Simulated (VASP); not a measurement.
# Rh (P6_3/mmc) in VASP: notebook, part 2 of 2

VASP 6.6.1. Earlier steps stand in the parts before.

## 4. Single point, PBE, collinear spin, ferromagnetic start (15.79 Å³/atom)

This run uses another cell than the first one, of 15.79 Å³/atom.

File INCAR:

```
  ALGO = Normal
  EDIFF = 1E-6
  ENCUT = 500
  GGA = PE
  GGA_COMPAT = False
  ISIF = 2
  ISMEAR = 0
  ISPIN = 2
  LASPH = True
  LCHARG = True
  LELF = True
  LMAXMIX = 4
  LORBIT = 11
  LREAL = False
  LVHAR = True
  LWAVE = False
  MAGMOM = 0.75 0.75
  NBANDS = 26
  NELM = 200
  NUPDOWN = 1.5
  PREC = Accurate
  SIGMA = 0.15
```

File KPOINTS:

```
k-points
0
Gamma
  21 21 12
```

File POSCAR:

```
Rh
1.0
    2.8297519717      0.0000000000      0.0000000000
   -1.4148759859      2.4506370939      0.0000000000
    0.0000000000      0.0000000000      4.5539132325
Rh
2
Direct
    0.6666666667      0.3333333333      0.7500000000
    0.3333333333      0.6666666667      0.2500000000
```

Potentials or basis: VASP PAW PBE potentials, release 64 (Rh_pv).

Started as:

```console
> cat potpaw_PBE.64/Rh_pv/POTCAR > POTCAR
> mpirun -np 1 vasp_std > vasp.out
```

OUTCAR:

```text
EDIFF = 1E-6
   ENCUT = 500
   GGA = PE
   ISIF = 2
   ISMEAR = 0
   ISPIN = 2
   LASPH = True
   LORBIT = 11
   LREAL = False
   NELM = 200
   NUPDOWN = 1.5
   PREC = Accurate

 ion  position               nearest neighbor table
   1  0.667  0.333  0.750-   2 2.80   2 2.80   2 2.80   2 2.80   2 2.80   2 2.80
   2  0.333  0.667  0.250-   1 2.80   1 2.80   1 2.80   1 2.80   1 2.80   1 2.80

  LATTYP: Found a hexagonal cell.
 ALAT       =     2.8297519717
 C/A-ratio  =     1.6092976621

  Lattice vectors:

 A1 = (   2.8297519717,   0.0000000000,   0.0000000000)
 A2 = (  -1.4148759859,   2.4506370939,   0.0000000000)
 A3 = (   0.0000000000,   0.0000000000,   4.5539132325)

Analysis of symmetry for initial positions (statically):
=====================================================================
 Subroutine PRICEL returns:
 Original cell was already a primitive cell.

 Routine SETGRP: Setting up the symmetry group for a
 hexagonal supercell.

 Subroutine GETGRP returns: Found 24 space group operations
 (whereof 12 operations were pure point group operations)
 out of a pool of 24 trial point group operations.

The static configuration has the point symmetry D_3d.
 The point group associated with its full space group is D_6h.

Analysis of symmetry for dynamics (positions and initial velocities):
=====================================================================
 Subroutine PRICEL returns:
 Original cell was already a primitive cell.

 Routine SETGRP: Setting up the symmetry group for a
 hexagonal supercell.

 Subroutine GETGRP returns: Found 24 space group operations
 (whereof 12 operations were pure point group operations)
 out of a pool of 24 trial point group operations.

The dynamic configuration has the point symmetry D_3d.
 The point group associated with its full space group is D_6h.

Analysis of structural, dynamic, and magnetic symmetry:
=====================================================================
 Subroutine PRICEL returns:
 Original cell was already a primitive cell.

 Routine SETGRP: Setting up the symmetry group for a
 hexagonal supercell.

 Subroutine GETGRP returns: Found 24 space group operations
 (whereof 12 operations were pure point group operations)
 out of a pool of 24 trial point group operations.

The overall configuration has the point symmetry D_3d.
 The point group associated with its full space group is D_6h.

 Subroutine INISYM returns: Found 24 space group operations
 (whereof 12 operations are pure point group operations),
 and found     1 'primitive' translations

----------------------------------------------------------------------------------------

                                     Primitive cell

  volume of cell :      31.5800

  direct lattice vectors                    reciprocal lattice vectors
     2.829751972  0.000000000  0.000000000     0.353387862  0.204028577  0.000000000
    -1.414875986  2.450637094  0.000000000     0.000000000  0.408057155  0.000000000
     0.000000000  0.000000000  4.553913233     0.000000000  0.000000000  0.219591360

[... 66 lines left out ...]
   number of dos      NEDOS =    301   number of ions     NIONS =      2
   total plane-waves  NPLWV =  20736
   dimension x,y,z NGX =    24 NGY =   24 NGZ =   36
   dimension x,y,z NGXF=    48 NGYF=   48 NGZF=   72
   ions per type =               2
   NGX,Y,Z   is equivalent  to a cutoff of  14.10, 14.10, 13.14 a.u.
   NGXF,Y,Z  is equivalent  to a cutoff of  28.20, 28.20, 26.28 a.u.
 SYSTEM =  unknown system
   PREC   = accura    normal or accurate (medium, high low for compatibility)
   ISTART =      0    job   : 0-new  1-cont  2-samecut
   ICHARG =      2    charge: 1-file 2-atom 10-const
   ISPIN  =      2    spin polarized calculation?
   LNONCOLLINEAR =      F non collinear calculations
   LSORBIT =      F    spin-orbit coupling
   LASPH  =      T    aspherical Exc in radial PAW
   ENCUT  =  500.0 eV  36.75 Ry    6.06 a.u.   5.16  5.16  8.30*2*pi/ulx,y,z
   NELM   =    200;   NELMIN=  2; NELMDL= -5     # of ELM steps
   EDIFF  = 0.1E-05   stopping-criterion for ELM
   LREAL  =      F    real-space projection
   EDIFFG = 0.1E-04   stopping-criterion for IOM
   NSW    =      0    number of steps for IOM
   IBRION =     -1    ionic relax: 0-MD 1-quasi-New 2-CG
   NFREE  =      0    steps in history (QN), initial steepest desc. (CG)
   ISIF   =      2    stress and relaxation
   ISYM   =      2    0-nonsym 1-usesym 2-fastsym
   POTIM  = 0.5000    time-step for ionic-motion
   TEBEG  =    0.0;   TEEND  =   0.0 temperature during run
   PSTRESS=    0.0 pullay stress
   NELECT =      30.0000    total number of electrons
   NUPDOWN=       1.5000    fix difference up-down
   EMIN   =  10.00;   EMAX   =-10.00  energy-range for DOS
   EFERMI =   0.00;   METHOD = LEGACY
   ISMEAR =     0;   SIGMA  =   0.15  broadening in eV -4-tet -1-fermi 0-gaus
   EFERMI_NEDOS =   21; number of points for ismear=-14 and -15
   IALGO  =     38    algorithm
   IMIX   =      4    mixing-type and parameters
     AMIX     =   0.40;   BMIX     =  1.00
     AMIX_MAG =   1.60;   BMIX_MAG =  1.00
  volume/ion in A,a.u.               =      15.79       106.56
  Fermi-wavevector in a.u.,A,eV,Ry     =   1.609328  3.041189 35.238223  2.589936
  Thomas-Fermi vector in A             =   2.705055
   LORBIT       =     11    0 simple, 1 ext, 2 COOP (PROOUT), +10 PAW based schemes
   GGA     = PE    functional components
   LHFCALC =     F    Hartree Fock is set to
   AEXX    =    0.0000 exact exchange contribution
   IVDW    =     0    specifies the selected vdW correction
   LEPSILON=     F    determine dielectric tensor
   LRPA    =     F    only Hartree local field effects (RPA)
 spin polarized calculation
 Gauss-broadening in eV      SIGMA  =   0.15
  energy-cutoff  :      500.00
  volume of cell :       31.58
 maximum number of plane-waves:       817
 NGX is ok and might be reduce to    24

 number of electron      29.9999993 magnetization       1.5000000

 Free energy of the ion-electron system (eV)
  ---------------------------------------------------
  ext. energy  EPLUGINS =         0.00000000
  ---------------------------------------------------
  free energy    TOTEN  =       -14.15805708 eV

  energy without entropy =      -14.11104505  energy(sigma->0) =      -14.13455107

 E-fermi :   9.4740     XC(G=0): -13.1498

 val. band max:        9.6343190363   @ k =   0.3810   0.0476   0.1667
 cond. band min:       9.4756755789   @ k =   0.3810   0.1905   0.2500
 fundamental gap:     -0.1586434575
 Fermi energy:         9.6353859562

 spin component 1

 k-point     1 :       0.0000    0.0000    0.0000
  band No.  band energies     occupation
      1     -37.3300      1.00000
      2     -36.9284      1.00000
      3     -36.9284      1.00000
      4     -36.8678      1.00000
      5     -36.8593      1.00000
      6     -36.8593      1.00000
[... 685 lines left out ...]
     25      30.0802      0.00000
     26      30.2144      0.00000

 [... further k-points ...]

 spin component 2

 k-point     1 :       0.0000    0.0000    0.0000
  band No.  band energies     occupation
      1     -36.7024      1.00000
      2     -36.3115      1.00000
      3     -36.3115      1.00000
      4     -36.2413      1.00000
      5     -36.2413      1.00000
      6     -36.2304      1.00000
[... 685 lines left out ...]
     25      30.3152      0.00000
     26      31.0567      0.00000

 [... further k-points ...]
[... 5 lines left out ...]
  --------------------------------------------------------------------------------------
  -------------------------------------------------------------------------------------
  Total       -3.6838732     -3.6838732     -3.8064135      0.0000000     -0.0000000     -0.0000000
  in kB     -186.8973442   -186.8973442   -193.1142937      0.0000000     -0.0000000     -0.0000000
  external PRESSURE =    -188.9696607 kB  Pullay stress =       0.0000000 kB

 VOLUME and BASIS-vectors are now :
 -----------------------------------------------------------------------------
  energy-cutoff  :      500.00
  volume of cell :       31.58
      direct lattice vectors                 reciprocal lattice vectors
     2.829751972  0.000000000  0.000000000     0.353387862  0.204028577  0.000000000
    -1.414875986  2.450637094  0.000000000     0.000000000  0.408057155  0.000000000
     0.000000000  0.000000000  4.553913233     0.000000000  0.000000000  0.219591360

 POSITION                                       TOTAL-FORCE (eV/Angst)
 -----------------------------------------------------------------------------------
      1.41488      0.81688      3.41543        -0.000000      0.000000      0.000000
     -0.00000      1.63376      1.13848         0.000000     -0.000000      0.000000
 -----------------------------------------------------------------------------------
    total drift:                               -0.000000      0.000000     -0.000000

  FREE ENERGIE OF THE ION-ELECTRON SYSTEM (eV)
  ---------------------------------------------------
  free  energy   TOTEN  =       -14.1580570807 eV

  energy  without entropy=      -14.1110450494  energy(sigma->0) =      -14.13455107

 total charge

# of ion       s       p       d       tot
------------------------------------------
    1        0.356   6.220   7.001  13.578
    2        0.356   6.220   7.001  13.578
--------------------------------------------------
tot          0.713  12.440  14.003  27.155

 magnetization (x)

# of ion       s       p       d       tot
------------------------------------------
    1       -0.002  -0.004   0.764   0.758
    2       -0.002  -0.004   0.764   0.758
--------------------------------------------------
tot         -0.004  -0.008   1.528   1.515
```

OSZICAR:

```text
N       E                     dE             d eps       ncg     rms          rms(c)
DAV:   1     0.327085809104E+03    0.32709E+03   -0.17606E+04 35096   0.125E+03
DAV:   2    -0.679927151111E+01   -0.33389E+03   -0.31986E+03 36176   0.407E+02
DAV:   3    -0.150194691155E+02   -0.82202E+01   -0.81457E+01 39994   0.709E+01
DAV:   4    -0.150747111687E+02   -0.55242E-01   -0.55226E-01 38850   0.585E+00
DAV:   5    -0.150755300728E+02   -0.81890E-03   -0.81883E-03 41420   0.742E-01    0.108E+01
DAV:   6    -0.141728871615E+02    0.90264E+00   -0.18569E+00 36958   0.137E+01    0.361E+00
DAV:   7    -0.141612206929E+02    0.11666E-01   -0.36672E-02 40844   0.131E+00    0.202E+00
DAV:   8    -0.141540570329E+02    0.71637E-02   -0.83972E-03 39932   0.847E-01    0.707E-01
DAV:   9    -0.141580315344E+02   -0.39745E-02   -0.12952E-03 41624   0.378E-01    0.807E-02
DAV:  10    -0.141580577260E+02   -0.26192E-04   -0.71403E-05 38810   0.721E-02    0.185E-02
DAV:  11    -0.141580570807E+02    0.64537E-06   -0.31291E-06 41550   0.161E-02
   1 F= -.14158057E+02 E0= -.14134551E+02  d E =-.470120E-01  mag=     1.5000
```

stdout:

```text
POSCAR found type information on POSCAR Rh
 POSCAR found :  1 types and       2 ions
 scaLAPACK will be used
 LDA part: xc-table for (Slater+PW92), standard interpolation
 POSCAR, INCAR and KPOINTS ok, starting setup
 FFT: planning ... GRIDC
 FFT: planning ... GRID_SOFT
 FFT: planning ... GRID
 WAVECAR not read
 entering main loop
```

Wall time 7.8 min (1 thread of Oxide Virtual Turin-like, shared host); peak memory 0.4 GiB.

Results:

```
Free energy                                           : -14.1581 eV
Pressure                                              : -18.9 GPa
Net moment                                            : 1.50 μB per cell
Site moments                                          : Rh +0.76 μB
Valence electrons inside the program's atomic spheres : Rh 13.58
```

Stress tensor (GPa, compression positive):
```
-18.69   0.00   0.00
  0.00 -18.69   0.00
  0.00   0.00 -19.31
```

Caveat: the cell stands under tension; the total moment is fixed, so each spin has its own Fermi level and the state may be an excited one.

## 5. Single point, PBE, collinear spin, ferromagnetic start (15.79 Å³/atom)

This run uses another cell than the first one, of 15.79 Å³/atom.

File INCAR:

```
PREC = Accurate
ENCUT = 500
EDIFF = 1E-6
ISMEAR = 0
SIGMA = 0.15
LREAL = False
LASPH = True
NELM = 200
ALGO = Normal
ISIF = 2
LWAVE = False
LCHARG = True
ISPIN = 2
MAGMOM = 0.625 0.625
LORBIT = 11
NUPDOWN = 1.25
LMAXMIX = 4
GGA = PE
LELF = True
LVHAR = True
NBANDS = 26
GGA_COMPAT = False
```

File KPOINTS:

```
regular mesh
0
Gamma
  21 21 12
```

POSCAR is that of step 4.

Potentials or basis: VASP PAW PBE potentials, release 64 (Rh_pv).

Started as:

```console
> cat potpaw_PBE.64/Rh_pv/POTCAR > POTCAR
> mpirun -np 1 vasp_std > vasp.out
```

OUTCAR:

```text
PREC = Accurate
   ENCUT = 500
   EDIFF = 1E-6
   ISMEAR = 0
   LREAL = False
   LASPH = True
   NELM = 200
   ISIF = 2
   ISPIN = 2
   LORBIT = 11
   NUPDOWN = 1.25
   GGA = PE

 ion  position               nearest neighbor table
   1  0.667  0.333  0.750-   2 2.80   2 2.80   2 2.80   2 2.80   2 2.80   2 2.80
   2  0.333  0.667  0.250-   1 2.80   1 2.80   1 2.80   1 2.80   1 2.80   1 2.80

  LATTYP: Found a hexagonal cell.
 ALAT       =     2.8297519717
 C/A-ratio  =     1.6092976621

  Lattice vectors:

 A1 = (   2.8297519717,   0.0000000000,   0.0000000000)
 A2 = (  -1.4148759859,   2.4506370939,   0.0000000000)
 A3 = (   0.0000000000,   0.0000000000,   4.5539132325)

Analysis of symmetry for initial positions (statically):
=====================================================================
 Subroutine PRICEL returns:
 Original cell was already a primitive cell.

 Routine SETGRP: Setting up the symmetry group for a
 hexagonal supercell.

 Subroutine GETGRP returns: Found 24 space group operations
 (whereof 12 operations were pure point group operations)
[... 888 lines left out ...]

 spin component 2

 k-point     1 :       0.0000    0.0000    0.0000
  band No.  band energies     occupation
      1     -36.7672      1.00000
      2     -36.3733      1.00000
      3     -36.3733      1.00000
      4     -36.3032      1.00000
      5     -36.3032      1.00000
      6     -36.2963      1.00000
[... 685 lines left out ...]
     25      30.3049      0.00000
     26      30.9585      0.00000

 [... further k-points ...]
[... 5 lines left out ...]
  --------------------------------------------------------------------------------------
  -------------------------------------------------------------------------------------
  Total       -3.8241617     -3.8241617     -3.9464083      0.0000000      0.0000000      0.0000000
  in kB     -194.0147306   -194.0147306   -200.2167819      0.0000000      0.0000000      0.0000000
  external PRESSURE =    -196.0820811 kB  Pullay stress =       0.0000000 kB

 VOLUME and BASIS-vectors are now :
 -----------------------------------------------------------------------------
  energy-cutoff  :      500.00
  volume of cell :       31.58
      direct lattice vectors                 reciprocal lattice vectors
     2.829751972  0.000000000  0.000000000     0.353387862  0.204028577  0.000000000
    -1.414875986  2.450637094  0.000000000     0.000000000  0.408057155  0.000000000
     0.000000000  0.000000000  4.553913233     0.000000000  0.000000000  0.219591360

 POSITION                                       TOTAL-FORCE (eV/Angst)
 -----------------------------------------------------------------------------------
      1.41488      0.81688      3.41543         0.000000      0.000000      0.000000
     -0.00000      1.63376      1.13848        -0.000000      0.000000      0.000000
 -----------------------------------------------------------------------------------
    total drift:                               -0.000000      0.000000     -0.000000

  FREE ENERGIE OF THE ION-ELECTRON SYSTEM (eV)
  ---------------------------------------------------
  free  energy   TOTEN  =       -14.1755318199 eV

  energy  without entropy=      -14.1266064780  energy(sigma->0) =      -14.15106915

 total charge

# of ion       s       p       d       tot
------------------------------------------
    1        0.356   6.220   7.000  13.577
    2        0.356   6.220   7.000  13.577
--------------------------------------------------
tot          0.712  12.440  14.001  27.153

 magnetization (x)

# of ion       s       p       d       tot
------------------------------------------
    1       -0.002  -0.004   0.637   0.632
    2       -0.002  -0.004   0.637   0.632
--------------------------------------------------
tot         -0.004  -0.007   1.275   1.264
```

OSZICAR:

```text
N       E                     dE             d eps       ncg     rms          rms(c)
DAV:   1     0.326922705545E+03    0.32692E+03   -0.17607E+04 35096   0.125E+03
DAV:   2    -0.683553535614E+01   -0.33376E+03   -0.31977E+03 36176   0.407E+02
DAV:   3    -0.150557800214E+02   -0.82202E+01   -0.81445E+01 39992   0.709E+01
DAV:   4    -0.151110439883E+02   -0.55264E-01   -0.55248E-01 38842   0.585E+00
DAV:   5    -0.151118634887E+02   -0.81950E-03   -0.81943E-03 41430   0.743E-01    0.107E+01
DAV:   6    -0.141912378839E+02    0.92063E+00   -0.18773E+00 36968   0.138E+01    0.350E+00
DAV:   7    -0.141791896619E+02    0.12048E-01   -0.34696E-02 40848   0.127E+00    0.194E+00
DAV:   8    -0.141722786418E+02    0.69110E-02   -0.75382E-03 39650   0.800E-01    0.619E-01
DAV:   9    -0.141755217035E+02   -0.32431E-02   -0.10962E-03 42100   0.347E-01    0.734E-02
DAV:  10    -0.141755327497E+02   -0.11046E-04   -0.54212E-05 38626   0.620E-02    0.183E-02
DAV:  11    -0.141755318199E+02    0.92980E-06   -0.30421E-06 40310   0.158E-02
   1 F= -.14175532E+02 E0= -.14151069E+02  d E =-.489253E-01  mag=     1.2500
```

Wall time 7.7 min (1 thread of Oxide Virtual Turin-like, shared host); peak memory 0.4 GiB.

Results:

```yaml
Free_energy: -14.1755 eV
Pressure: -19.6 GPa
Net_moment: 1.25 μB per cell
Site_moments: Rh +0.63 μB
Valence_electrons_inside_the_program's_atomic_spheres: Rh 13.58
```

Caveat: the cell stands under tension; the total moment is fixed, so each spin has its own Fermi level and the state may be an excited one.

## 6. Summary

| fixed moment (μB) | cell | pressure (GPa) | moment (μB) |
| --- | --- | --- | --- |
| 2.0 | a = 2.879, b = 2.879, c = 4.634 Å, angles 90.0, 90.0, 120.0°, 2 atoms | -23.3 | 2.00 |
| 1.75 | a = 2.778, b = 2.778, c = 4.471 Å, angles 90.0, 90.0, 120.0°, 2 atoms | -8.7 | 1.75 |
| 1.5 | a = 2.830, b = 2.830, c = 4.554 Å, angles 90.0, 90.0, 120.0°, 2 atoms | -18.9 | 1.50 |
| 1.25 | a = 2.830, b = 2.830, c = 4.554 Å, angles 90.0, 90.0, 120.0°, 2 atoms | -19.6 | 1.25 |

Alike in all rows: task single point; level PBE; potentials or basis VASP PAW PBE potentials, release 64 (Rh_pv); spin collinear, ferromagnetic start; k mesh 21 × 21 × 12; cutoff (eV) 500; smearing gaussian 0.15 eV.

Caveats: the cell stands under tension; the total moment is fixed, so each spin has its own Fermi level and the state may be an excited one.

Absolute energies hang on the potentials; compare differences alone.
